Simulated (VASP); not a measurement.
# Pd2Ru (I4/mmm) in VASP: single point with PBE

Aim: the single point of Pd2Ru with PBE.

Program: VASP 6.6.1. These are calculated values, not measurements. Logs are shortened: lines on timing, memory, paths and dates and some standing lists are left out, and cuts for length are marked.

### 1 The cell of the first run

The structure is tetragonal, space group I4/mmm (No. 139). Conventional cell: a = 3.195 Å, b = 3.195 Å, c = 7.837 Å, α = 90.00°, β = 90.00°, γ = 90.00°. Ru (site symmetry 4/mmm) has 10 Pd at 2.60 to 2.63 Å and 4 Ru at 3.19 Å within 3.4 Å. Within 3.4 Å of Pd (site symmetry 4mm) lie 9 Pd at 2.59 to 3.19 Å and 5 Ru at 2.60 to 2.63 Å.

### 2 Single point, PBE

The input, INCAR:

```
SYSTEM = Pd2Ru
PREC = Accurate
ENCUT = 500
EDIFF = 1E-6
ISMEAR = 0
SIGMA = 0.1
LREAL = .FALSE.
LASPH = .TRUE.
NELM = 120
ALGO = Normal
ISIF = 2
LWAVE = .FALSE.
LCHARG = .FALSE.
GGA = PE
NBANDS = 24
GGA_COMPAT = .FALSE.
```

The input, KPOINTS:

```
Automatic mesh
0
G
  8 8 8
  0 0 0
```

The input, POSCAR:

```
Pd2Ru
1.0
   -1.5973529709      1.5973529709      3.9185065068
    1.5973529709     -1.5973529709      3.9185065068
    1.5973529709      1.5973529709     -3.9185065068
Ru Pd
1 2
Direct
    0.0000000000      0.0000000000      0.0000000000
    0.6650000000      0.6650000000      0.0000000000
    0.3350000000      0.3350000000      0.0000000000
```

Potentials or basis: VASP PAW PBE potentials, release 64 (Ru_pv, Pd).

Started as:

```bash
cat potpaw_PBE.64/Ru_pv/POTCAR potpaw_PBE.64/Pd/POTCAR > POTCAR
mpirun -np 1 vasp_std > vasp.out
```

OUTCAR:

```text
SYSTEM = Pd2Ru
   PREC = Accurate
   ENCUT = 500
   EDIFF = 1E-6
   ISMEAR = 0
   LREAL = .FALSE.
   LASPH = .TRUE.
   NELM = 120
   ISIF = 2
   GGA = PE

 ion  position               nearest neighbor table
   1  0.000  0.000  0.000-   2 2.60   3 2.60   2 2.60   3 2.60   2 2.60   3 2.60   3 2.60   2 2.60
                             2 2.63   3 2.63
   2  0.665  0.665  0.000-   3 2.59   1 2.60   1 2.60   1 2.60   1 2.60   3 2.62   3 2.62   3 2.62
                             3 2.62   1 2.63
   3  0.335  0.335  0.000-   2 2.59   1 2.60   1 2.60   1 2.60   1 2.60   2 2.62   2 2.62   2 2.62
                             2 2.62   1 2.63

  LATTYP: Found a body centered tetragonal cell.
 ALAT       =     3.1947059418
 C/A-ratio  =     2.4531250000

  Lattice vectors:

 A1 = (  -1.5973529709,   1.5973529709,   3.9185065068)
 A2 = (   1.5973529709,  -1.5973529709,   3.9185065068)
 A3 = (   1.5973529709,   1.5973529709,  -3.9185065068)

Analysis of symmetry for initial positions (statically):
=====================================================================
 Subroutine PRICEL returns:
 Original cell was already a primitive cell.

 Routine SETGRP: Setting up the symmetry group for a
 body centered tetragonal supercell.

 Subroutine GETGRP returns: Found 16 space group operations
 (whereof 16 operations were pure point group operations)
 out of a pool of 16 trial point group operations.

The static configuration has the point symmetry D_4h.

Analysis of symmetry for dynamics (positions and initial velocities):
=====================================================================
 Subroutine PRICEL returns:
 Original cell was already a primitive cell.

 Routine SETGRP: Setting up the symmetry group for a
 body centered tetragonal supercell.

 Subroutine GETGRP returns: Found 16 space group operations
 (whereof 16 operations were pure point group operations)
 out of a pool of 16 trial point group operations.

The dynamic configuration has the point symmetry D_4h.

 Subroutine INISYM returns: Found 16 space group operations
 (whereof 16 operations are pure point group operations),
 and found     1 'primitive' translations

----------------------------------------------------------------------------------------

                                     Primitive cell

  volume of cell :      39.9928

  direct lattice vectors                    reciprocal lattice vectors
    -1.597352971  1.597352971  3.918506507     0.000000000  0.313017855  0.127599635
     1.597352971 -1.597352971  3.918506507     0.313017855  0.000000000  0.127599635
     1.597352971  1.597352971 -3.918506507     0.313017855  0.313017855  0.000000000

  length of vectors
     4.523026229  4.523026229  4.523026229     0.338026396  0.338026396  0.442674095

  position of ions in fractional coordinates (direct lattice)
     0.000000000  0.000000000  0.000000000
     0.665000000  0.665000000  0.000000000
     0.335000000  0.335000000  0.000000000

  ion indices of the primitive-cell ions
   primitive index   ion index
                 1           1
                 2           2
                 3           3

----------------------------------------------------------------------------------------

 KPOINTS: Automatic mesh

Automatic generation of k-mesh.
 Grid dimensions read from file:
 generate k-points for:    8    8    8

 Generating k-lattice:

  Cartesian coordinates                     Fractional coordinates (reciprocal lattice)
     0.000000000  0.039127232  0.015949954     0.125000000 -0.000000000  0.000000000
     0.039127232  0.000000000  0.015949954    -0.000000000  0.125000000  0.000000000
     0.039127232  0.039127232  0.000000000     0.000000000  0.000000000  0.125000000

  Length of vectors
     0.042253299  0.042253299  0.055334262

  Shift w.r.t. Gamma in fractional coordinates (k-lattice)
     0.000000000  0.000000000  0.000000000

 Subroutine IBZKPT returns following result:
 ===========================================

 Found     59 irreducible k-points:

 Following reciprocal coordinates:
            Coordinates               Weight
  0.000000  0.000000  0.000000      1.000000
  0.125000  0.000000  0.000000      8.000000
  0.250000  0.000000  0.000000      8.000000
  0.375000  0.000000  0.000000      8.000000
  0.500000  0.000000  0.000000      4.000000
  0.125000  0.125000  0.000000      8.000000
[... 16 lines left out ...]
  0.250000  0.125000  0.125000     16.000000
  0.375000  0.125000  0.125000      8.000000
 [... further k-points ...]
   k-points           NKPTS =     59   k-points in BZ     NKDIM =     59   number of bands    NBANDS=     24
   number of dos      NEDOS =    301   number of ions     NIONS =      3
   total plane-waves  NPLWV =  46656
   dimension x,y,z NGX =    36 NGY =   36 NGZ =   36
   dimension x,y,z NGXF=    72 NGYF=   72 NGZF=   72
   ions per type =               1   2
   NGX,Y,Z   is equivalent  to a cutoff of  13.23, 13.23, 13.23 a.u.
   NGXF,Y,Z  is equivalent  to a cutoff of  26.46, 26.46, 26.46 a.u.
 SYSTEM =  Pd2Ru
   PREC   = accura    normal or accurate (medium, high low for compatibility)
   ISTART =      0    job   : 0-new  1-cont  2-samecut
   ICHARG =      2    charge: 1-file 2-atom 10-const
   ISPIN  =      1    spin polarized calculation?
   LNONCOLLINEAR =      F non collinear calculations
   LSORBIT =      F    spin-orbit coupling
   LASPH  =      T    aspherical Exc in radial PAW
   ENCUT  =  500.0 eV  36.75 Ry    6.06 a.u.   8.25  8.25  8.25*2*pi/ulx,y,z
   NELM   =    120;   NELMIN=  2; NELMDL= -5     # of ELM steps
   EDIFF  = 0.1E-05   stopping-criterion for ELM
   LREAL  =      F    real-space projection
   EDIFFG = 0.1E-04   stopping-criterion for IOM
   NSW    =      0    number of steps for IOM
   IBRION =     -1    ionic relax: 0-MD 1-quasi-New 2-CG
   NFREE  =      0    steps in history (QN), initial steepest desc. (CG)
   ISIF   =      2    stress and relaxation
   ISYM   =      2    0-nonsym 1-usesym 2-fastsym
   POTIM  = 0.5000    time-step for ionic-motion
   TEBEG  =    0.0;   TEEND  =   0.0 temperature during run
   PSTRESS=    0.0 pullay stress
   NELECT =      34.0000    total number of electrons
   NUPDOWN=      -1.0000    fix difference up-down
   EMIN   =  10.00;   EMAX   =-10.00  energy-range for DOS
   EFERMI =   0.00;   METHOD = LEGACY
   ISMEAR =     0;   SIGMA  =   0.10  broadening in eV -4-tet -1-fermi 0-gaus
   EFERMI_NEDOS =   21; number of points for ismear=-14 and -15
   IALGO  =     38    algorithm
   IMIX   =      4    mixing-type and parameters
     AMIX     =   0.40;   BMIX     =  1.00
     AMIX_MAG =   1.60;   BMIX_MAG =  1.00
  volume/ion in A,a.u.               =      13.33        89.96
  Fermi-wavevector in a.u.,A,eV,Ry     =   1.550864  2.930708 32.724445  2.405179
  Thomas-Fermi vector in A             =   2.655466
   LORBIT       =      0    0 simple, 1 ext, 2 COOP (PROOUT), +10 PAW based schemes
   GGA     = PE    functional components
   LHFCALC =     F    Hartree Fock is set to
   AEXX    =    0.0000 exact exchange contribution
   IVDW    =     0    specifies the selected vdW correction
   LEPSILON=     F    determine dielectric tensor
   LRPA    =     F    only Hartree local field effects (RPA)
 non-spin polarized calculation
 Gauss-broadening in eV      SIGMA  =   0.10
  energy-cutoff  :      500.00
  volume of cell :       39.99
 maximum number of plane-waves:      1034
 NGX is ok and might be reduce to    36

 number of electron      34.0000002 magnetization

 Free energy of the ion-electron system (eV)
  ---------------------------------------------------
  ext. energy  EPLUGINS =         0.00000000
  ---------------------------------------------------
  free energy    TOTEN  =       -18.29507424 eV

  energy without entropy =      -18.27949056  energy(sigma->0) =      -18.28728240

 E-fermi :  12.3869     XC(G=0): -13.9619

 val. band max:       12.3791144092   @ k =  -0.2500   0.3750   0.2500
 cond. band min:      12.3945428554   @ k =   0.3750   0.2500   0.1250
 fundamental gap:      0.0154284461
 Fermi energy:        12.3868887180

 k-point     1 :       0.0000    0.0000    0.0000
  band No.  band energies     occupation
      1     -30.5631      2.00000
      2     -30.3011      2.00000
      3     -30.3011      2.00000
      4       4.1293      2.00000
      5       7.0554      2.00000
      6       7.3651      2.00000
[... 16 lines left out ...]
     23      25.9872      0.00000
     24      25.9876      0.00000

 k-point     2 :       0.1250    0.0000    0.0000
  band No.  band energies     occupation
      1     -30.5618      2.00000
      2     -30.3150      2.00000
      3     -30.3004      2.00000
      4       4.4694      2.00000
      5       6.9021      2.00000
      6       7.3696      2.00000
[... 16 lines left out ...]
     23      23.2544      0.00000
     24      24.8077      0.00000

 k-point     3 :       0.2500    0.0000    0.0000
  band No.  band energies     occupation
      1     -30.5588      2.00000
      2     -30.3484      2.00000
      3     -30.2988      2.00000
      4       5.3917      2.00000
      5       6.6449      2.00000
      6       6.7892      2.00000
[... 16 lines left out ...]
     23      23.2595      0.00000
     24      23.4823      0.00000

 k-point     4 :       0.3750    0.0000    0.0000
  band No.  band energies     occupation
      1     -30.5557      2.00000
      2     -30.3816      2.00000
      3     -30.2971      2.00000
      4       5.9929      2.00000
      5       6.5069      2.00000
      6       6.8812      2.00000
[... 16 lines left out ...]
     23      23.2525      0.00000
     24      25.8081      0.00000

 k-point     5 :       0.5000    0.0000    0.0000
  band No.  band energies     occupation
      1     -30.5544      2.00000
      2     -30.3953      2.00000
      3     -30.2964      2.00000
      4       5.7478      2.00000
      5       6.6596      2.00000
      6       6.9370      2.00000
[... 16 lines left out ...]
     23      23.2524      0.00000
     24      26.5051      0.00000

 k-point     6 :       0.1250    0.1250    0.0000
  band No.  band energies     occupation
      1     -30.5611      2.00000
      2     -30.3147      2.00000
      3     -30.3135      2.00000
      4       4.8747      2.00000
      5       6.8322      2.00000
      6       7.2920      2.00000
[... 16 lines left out ...]
     23      22.7739      0.00000
     24      23.2515      0.00000
[... 379 lines left out ...]
 k-point    21 :       0.5000    0.5000    0.0000
  band No.  band energies     occupation
      1     -30.5515      2.00000
      2     -30.3864      2.00000
      3     -30.3845      2.00000
      4       5.8252      2.00000
      5       7.3318      2.00000
      6       7.7659      2.00000
[... 16 lines left out ...]
     23      20.2307      0.00000
     24      20.9606      0.00000

 k-point    22 :       0.1250    0.1250    0.1250
  band No.  band energies     occupation
      1     -30.5556      2.00000
      2     -30.3459      2.00000
      3     -30.3438      2.00000
      4       5.9361      2.00000
      5       6.6147      2.00000
      6       7.4699      2.00000
[... 16 lines left out ...]
     23      23.0702      0.00000
     24      23.2536      0.00000

 k-point    23 :       0.2500    0.1250    0.1250
  band No.  band energies     occupation
      1     -30.5537      2.00000
      2     -30.3771      2.00000
      3     -30.3422      2.00000
      4       6.4348      2.00000
      5       6.4923      2.00000
      6       7.2183      2.00000
[... 16 lines left out ...]
     23      22.6372      0.00000
     24      23.2510      0.00000

 k-point    24 :       0.3750    0.1250    0.1250
  band No.  band energies     occupation
      1     -30.5530      2.00000
      2     -30.3903      2.00000
      3     -30.3411      2.00000
      4       6.5081      2.00000
      5       6.8721      2.00000
      6       6.9524      2.00000
[... 16 lines left out ...]
     23      22.9081      0.00000
     24      23.0992      0.00000

 [... further k-points ...]
[... 5 lines left out ...]
  --------------------------------------------------------------------------------------
  -------------------------------------------------------------------------------------
  Total        7.2016139      7.2016139      9.4652152      0.0000000      0.0000000      0.0000000
  in kB      288.5081352    288.5081352    379.1916123      0.0000000      0.0000000      0.0000000
  external PRESSURE =     318.7359609 kB  Pullay stress =       0.0000000 kB

 VOLUME and BASIS-vectors are now :
 -----------------------------------------------------------------------------
  energy-cutoff  :      500.00
  volume of cell :       39.99
      direct lattice vectors                 reciprocal lattice vectors
    -1.597352971  1.597352971  3.918506507     0.000000000  0.313017855  0.127599635
     1.597352971 -1.597352971  3.918506507     0.313017855  0.000000000  0.127599635
     1.597352971  1.597352971 -3.918506507     0.313017855  0.313017855  0.000000000

 POSITION                                       TOTAL-FORCE (eV/Angst)
 -----------------------------------------------------------------------------------
      0.00000      0.00000      0.00000        -0.000000     -0.000000      0.000000
      0.00000      0.00000      5.21161        -0.000000     -0.000000      0.031278
      0.00000      0.00000      2.62540         0.000000      0.000000     -0.031278
 -----------------------------------------------------------------------------------
    total drift:                               -0.000000     -0.000000      0.000000

  FREE ENERGIE OF THE ION-ELECTRON SYSTEM (eV)
  ---------------------------------------------------
  free  energy   TOTEN  =       -18.2950742440 eV

  energy  without entropy=      -18.2794905646  energy(sigma->0) =      -18.28728240
```

Wall time 79 s (1 thread of Intel Xeon (Emerald Rapids), shared host); peak memory 0.23 GiB.

What came out:

```
Free energy            : -18.2951 eV
Pressure               : 31.9 GPa
Largest force          : 0.031 eV/Å
Band gap on the k mesh : zero (bands 17 and 18 overlap by 1.08 eV)
```

Forces in eV/Å, atoms in the order of the input:
```
Ru   0.000  0.000  0.000
Pd   0.000  0.000  0.031
Pd   0.000  0.000 -0.031
```

Levels at points of the mesh, in eV from the Fermi level:
| k point | band 13 | band 14 | band 15 | band 16 | band 17 | band 18 | band 19 | band 20 | band 21 | band 22 |
| --- | --- | --- | --- | --- | --- | --- | --- | --- | --- | --- |
| (0.00, 0.00, 0.00) | -3.19 | -2.70 | -1.70 | -1.70 | -1.40 | -0.15 | 0.31 | 6.67 | 7.41 | 10.86 |
| (0.50, 0.00, 0.00) | -1.63 | -1.22 | -0.94 | 0.07 | 0.35 | 0.56 | 0.99 | 1.37 | 1.78 | 10.35 |
| (0.50, 0.50, 0.00) | -1.87 | -1.81 | -1.74 | -0.46 | 0.05 | 0.21 | 0.82 | 6.71 | 7.03 | 7.56 |
| (0.50, 0.50, 0.50) | -3.17 | -2.49 | -1.25 | -0.73 | 0.55 | 0.55 | 0.66 | 1.16 | 7.33 | 7.33 |

Caveat: the stress differs along the axes, from 29 to 38 GPa.
